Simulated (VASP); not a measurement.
# Na15Se8 (a cell with a defect) in VASP: single point with LDA

Aim: the single point of Na15Se8 (a cell with a defect) with LDA.

Program: VASP 6.6.1. These are calculated values, not measurements. Logs are shortened: lines on timing, memory, paths and dates and some standing lists are left out, and cuts for length are marked.

## Step 1: The cell of the first run

The cell holds a defect, 23 atoms: a = 9.563 Å, b = 9.563 Å, c = 9.563 Å, α = 60.00°, β = 60.00°, γ = 60.00°.

## Step 2: Single point, LDA

INCAR reads:

```
SYSTEM = Na15Se8
  PREC = Accurate
  ENCUT = 400
  EDIFF = 1E-6
  ISMEAR = -1
  SIGMA = 0.1
  LREAL = .False.
  LASPH = .True.
  NELM = 120
  ALGO = Normal
  ISIF = 2
  LWAVE = .False.
  LCHARG = .False.
  NBANDS = 94
  GGA_COMPAT = .False.
```

KPOINTS reads:

```
Automatic mesh
0
Gamma
  2 2 2
  0 0 0
```

POSCAR reads:

```
Na15Se8
1.0
    0.0000000000      6.7621840000      6.7621840000
    6.7621840000      0.0000000000      6.7621840000
    6.7621840000      6.7621840000      0.0000000000
Se Na
8 15
Direct
   -0.0000081335     -0.0018593105      0.0015412180
   -0.0128879959      0.0032346059      0.5053969250
    0.0001623736      0.4993919124      0.0015786320
    0.0001242202      0.4993408934      0.5002151672
    0.5039976729      0.0032699495     -0.0115363616
    0.5040356784      0.0032380071      0.5053717852
    0.4987748041      0.4994223760      0.0015524570
    0.5040836659      0.4861609060      0.5054631019
    0.1368712386      0.1119408315      0.1382832085
    0.3752717317      0.3735688795      0.3765563759
    0.3750850317      0.3736596046      0.8758124594
    0.1247385460      0.6241023610      0.1262374700
    0.1368280573      1.1119380218      0.6140277313
    0.1368495001      0.6359941551      0.6141234104
    0.3750161191      0.8745684826      0.8757513845
    0.6130553383      0.1119268568      0.1380194624
    0.8743722442      0.3735878823      0.3766132362
    0.6249049863      0.1238977673      0.6261597584
    0.8747630943      0.3743398582      0.8761048206
    0.6125501022      0.6360358576      0.1382446115
    0.8743312072      0.8745417900      0.3765656924
    0.6129090099      0.6360507936      0.6140439982
    0.8743979756      0.8744061090      0.8757163366
```

Potentials or basis: VASP PAW LDA potentials, release 64 (Se, Na_pv).

Launch:

```
cat potpaw_LDA.64/Se/POTCAR potpaw_LDA.64/Na_pv/POTCAR > POTCAR
mpirun -np 1 vasp_std > vasp.out
```

OUTCAR:

```text
SYSTEM = Na15Se8
   PREC = Accurate
   ENCUT = 400
   EDIFF = 1E-6
   ISMEAR = -1
   LREAL = .False.
   LASPH = .True.
   NELM = 120
   ISIF = 2

 ion  position               nearest neighbor table
   1  1.000  0.998  0.002-
   2  0.987  0.003  0.505-
   3  0.000  0.499  0.002-
   4  0.000  0.499  0.500-
   5  0.504  0.003  0.988-
   6  0.504  0.003  0.505-
[... 15 lines left out ...]
  22  0.613  0.636  0.614-
  23  0.874  0.874  0.876-

  LATTYP: Found a face centered cubic cell.
 ALAT       =    13.5243680000

  Lattice vectors:

 A1 = (   0.0000000000,   6.7621840000,   6.7621840000)
 A2 = (   6.7621840000,   0.0000000000,   6.7621840000)
 A3 = (   6.7621840000,   6.7621840000,   0.0000000000)

Analysis of symmetry for initial positions (statically):
=====================================================================
 Subroutine PRICEL returns:
 Original cell was already a primitive cell.

 Routine SETGRP: Setting up the symmetry group for a
 face centered cubic supercell.

 Subroutine GETGRP returns: Found  1 space group operations
 (whereof  1 operations were pure point group operations)
 out of a pool of 48 trial point group operations.

The static configuration has the point symmetry C_1 .

Analysis of symmetry for dynamics (positions and initial velocities):
=====================================================================
 Subroutine PRICEL returns:
 Original cell was already a primitive cell.

 Routine SETGRP: Setting up the symmetry group for a
 face centered cubic supercell.

 Subroutine GETGRP returns: Found  1 space group operations
 (whereof  1 operations were pure point group operations)
 out of a pool of 48 trial point group operations.

The dynamic configuration has the point symmetry C_1 .

 Subroutine INISYM returns: Found  1 space group operations
 (whereof  1 operations are pure point group operations),
 and found     1 'primitive' translations

----------------------------------------------------------------------------------------

                                     Primitive cell

  volume of cell :     618.4306

  direct lattice vectors                    reciprocal lattice vectors
     0.000000000  6.762184000  6.762184000    -0.073940609  0.073940609  0.073940609
[... 111 lines left out ...]
   EDIFF  = 0.1E-05   stopping-criterion for ELM
   LREAL  =      F    real-space projection
   EDIFFG = 0.1E-04   stopping-criterion for IOM
   NSW    =      0    number of steps for IOM
   IBRION =     -1    ionic relax: 0-MD 1-quasi-New 2-CG
   NFREE  =      0    steps in history (QN), initial steepest desc. (CG)
   ISIF   =      2    stress and relaxation
   ISYM   =      2    0-nonsym 1-usesym 2-fastsym
   POTIM  = 0.5000    time-step for ionic-motion
   TEBEG  =    0.0;   TEEND  =   0.0 temperature during run
   PSTRESS=    0.0 pullay stress
   NELECT =     153.0000    total number of electrons
   NUPDOWN=      -1.0000    fix difference up-down
   EMIN   =  10.00;   EMAX   =-10.00  energy-range for DOS
   EFERMI =   0.00;   METHOD = LEGACY
   ISMEAR =    -1;   SIGMA  =   0.10  broadening in eV -4-tet -1-fermi 0-gaus
   EFERMI_NEDOS =   21; number of points for ismear=-14 and -15
   IALGO  =     38    algorithm
   IMIX   =      4    mixing-type and parameters
     AMIX     =   0.40;   BMIX     =  1.00
     AMIX_MAG =   1.60;   BMIX_MAG =  1.00
  volume/ion in A,a.u.               =      26.89       181.45
  Fermi-wavevector in a.u.,A,eV,Ry     =   1.027720  1.942110 14.370600  1.056209
  Thomas-Fermi vector in A             =   2.161680
   LORBIT       =      0    0 simple, 1 ext, 2 COOP (PROOUT), +10 PAW based schemes
   GGA     = CA    functional components
   LHFCALC =     F    Hartree Fock is set to
   AEXX    =    0.0000 exact exchange contribution
   IVDW    =     0    specifies the selected vdW correction
   LEPSILON=     F    determine dielectric tensor
   LRPA    =     F    only Hartree local field effects (RPA)
 non-spin polarized calculation
  energy-cutoff  :      400.00
  volume of cell :      618.43
 maximum number of plane-waves:     11278
 NGX is ok and might be reduce to    64
   NGX = 31   NGY = 31   NGZ = 31

 number of electron     152.9999986 magnetization

 Free energy of the ion-electron system (eV)
  ---------------------------------------------------
  ext. energy  EPLUGINS =         0.00000000
  ---------------------------------------------------
  free energy    TOTEN  =       -77.94396634 eV

  energy without entropy =      -77.61423992  energy(sigma->0) =      -77.77910313

 E-fermi :  -0.2220     XC(G=0):  -7.9763

 val. band max:       -0.3386787666   @ k =   0.0000   0.0000   0.0000
 cond. band min:       1.6371858987   @ k =   0.0000   0.0000   0.0000
 fundamental gap:      1.9758646653
 Fermi energy:        -0.2220474134

 k-point     1 :       0.0000    0.0000    0.0000
  band No.  band energies     occupation
      1     -22.8912      2.00000
      2     -22.8909      2.00000
      3     -22.8908      2.00000
      4     -22.8883      2.00000
      5     -22.8881      2.00000
      6     -22.8878      2.00000
[... 717 lines left out ...]
     87       5.0679      0.00000
     88       5.1182      0.00000
 [bands above 88 left out]

------------------------ aborting loop because EDIFF is reached ----------------------------------------

  FORCE on cell =-STRESS in cart. coord.  units (eV):
  Direction    XX          YY          ZZ          XY          YZ          ZX
  --------------------------------------------------------------------------------------
  -------------------------------------------------------------------------------------
  Total       -5.4011775     -5.4005274     -5.3967861     -0.0010590      0.0047694     -0.0050323
  in kB      -13.9929113    -13.9912271    -13.9815344     -0.0027436      0.0123562     -0.0130374
  external PRESSURE =     -13.9885576 kB  Pullay stress =       0.0000000 kB

 VOLUME and BASIS-vectors are now :
 -----------------------------------------------------------------------------
  energy-cutoff  :      400.00
  volume of cell :      618.43
      direct lattice vectors                 reciprocal lattice vectors
     0.000000000  6.762184000  6.762184000    -0.073940609  0.073940609  0.073940609
     6.762184000  0.000000000  6.762184000     0.073940609 -0.073940609  0.073940609
     6.762184000  6.762184000  0.000000000     0.073940609  0.073940609 -0.073940609

 POSITION                                       TOTAL-FORCE (eV/Angst)
 -----------------------------------------------------------------------------------
      6.76003      6.77255     13.51174         0.005516     -0.006952      0.008769
      3.43946     10.09262      6.69691        -0.002540      0.002373      0.000965
      3.38765      0.01177      3.37808        -0.007542     -0.009056     -0.008247
      6.75918      3.38339      3.37747         0.006995      0.006422     -0.005836
      6.70629     10.09230      3.43024         0.001097      0.002311     -0.001553
      3.43931      6.82580      3.43028        -0.001733     -0.002071     -0.001788
[... 15 lines left out ...]
      8.45337      8.29688      8.44570         0.000662     -0.009797     -0.002222
     11.83465     11.83460     11.82574         0.000662     -0.009083     -0.000362
 -----------------------------------------------------------------------------------
    total drift:                               -0.000014      0.000819     -0.000904

  FREE ENERGIE OF THE ION-ELECTRON SYSTEM (eV)
  ---------------------------------------------------
  free  energy   TOTEN  =       -77.9439663400 eV

  energy  without entropy=      -77.6142399208  energy(sigma->0) =      -77.77910313
```

OSZICAR:

```text
N       E                     dE             d eps       ncg     rms          rms(c)
DAV:   1     0.138670382979E+04    0.13867E+04   -0.66044E+04  1648   0.137E+03
DAV:   2     0.801182265178E+02   -0.13066E+04   -0.12654E+04  1600   0.400E+02
DAV:   3    -0.741004612779E+02   -0.15422E+03   -0.15268E+03  1750   0.148E+02
DAV:   4    -0.820367015338E+02   -0.79362E+01   -0.78368E+01  1704   0.301E+01
DAV:   5    -0.822399360860E+02   -0.20323E+00   -0.20301E+00  1712   0.524E+00    0.764E+00
DAV:   6    -0.784796681873E+02    0.37603E+01   -0.63211E+00  1648   0.570E+00    0.419E+00
DAV:   7    -0.779685177446E+02    0.51115E+00   -0.18805E+00  1760   0.300E+00    0.238E+00
DAV:   8    -0.779483946115E+02    0.20123E-01   -0.14144E-01  1648   0.147E+00    0.785E-01
DAV:   9    -0.779427034990E+02    0.56911E-02   -0.14579E-02  1696   0.535E-01    0.447E-01
DAV:  10    -0.779436492350E+02   -0.94574E-03   -0.86916E-03  1728   0.413E-01    0.109E-01
DAV:  11    -0.779439515807E+02   -0.30235E-03   -0.66574E-04  1600   0.104E-01    0.531E-02
DAV:  12    -0.779439603325E+02   -0.87518E-05   -0.48464E-05  1728   0.490E-02    0.287E-02
DAV:  13    -0.779439657353E+02   -0.54028E-05   -0.31845E-05  1752   0.370E-02    0.696E-03
DAV:  14    -0.779439663400E+02   -0.60463E-06   -0.49558E-06  1608   0.163E-02
   1 F= -.77943966E+02 E0= -.77779103E+02  d E =-.329726E+00
```

stdout:

```text
POSCAR found type information on POSCAR SeNa
 POSCAR found :  2 types and      23 ions
 scaLAPACK will be used
 -----------------------------------------------------------------------------
|                                                                             |
|                                                                             |
|     You have a (more or less) 'large supercell' and for larger cells it     |
|     might be more efficient to use real-space projection operators.         |
|     Therefore, try LREAL= Auto in the INCAR file.                           |
|     Mind: For very accurate calculation, you might also keep the            |
|     reciprocal projection scheme (i.e. LREAL=.FALSE.).                      |
|                                                                             |
 -----------------------------------------------------------------------------

 LDA part: xc-table for (Slater(with rela. corr.)+CA(PZ))
 , standard interpolation
 POSCAR, INCAR and KPOINTS ok, starting setup
 FFT: planning ... GRIDC
 FFT: planning ... GRID_SOFT
 FFT: planning ... GRID
 WAVECAR not read
 entering main loop
```

Run time: 13 min. Hardware: 1 thread of Intel Xeon 8259CL, shared host; peak memory 0.54 GiB.

Results:

```
Free energy            : -77.9440 eV
Pressure               : -1.4 GPa
Largest force          : 0.014 eV/Å
Band gap on the k mesh : zero (an odd number of electrons rules out a gap without spin polarisation)
```

Forces on the atoms (eV/Å):
```
Se   0.006 -0.007  0.009
Se  -0.003  0.002  0.001
Se  -0.008 -0.009 -0.008
Se   0.007  0.006 -0.006
Se   0.001  0.002 -0.002
Se  -0.002 -0.002 -0.002
Se  -0.008  0.005  0.007
Se   0.003 -0.003  0.003
Na   0.000  0.009  0.000
Na   0.000  0.009 -0.001
Na  -0.010  0.002  0.001
Na   0.000  0.000  0.000
Na  -0.008  0.001  0.001
Na   0.000  0.000  0.010
Na  -0.001  0.001  0.010
Na   0.002 -0.001 -0.011
Na   0.000  0.000 -0.009
Na   0.001 -0.001 -0.001
Na  -0.002  0.002 -0.002
Na   0.010  0.002  0.002
Na   0.008  0.001  0.000
Na   0.001 -0.010 -0.002
Na   0.001 -0.009  0.000
```

Caveat: the k points lie up to 0.40 Å⁻¹ apart, too coarse for converged energies and pressures of a metal.
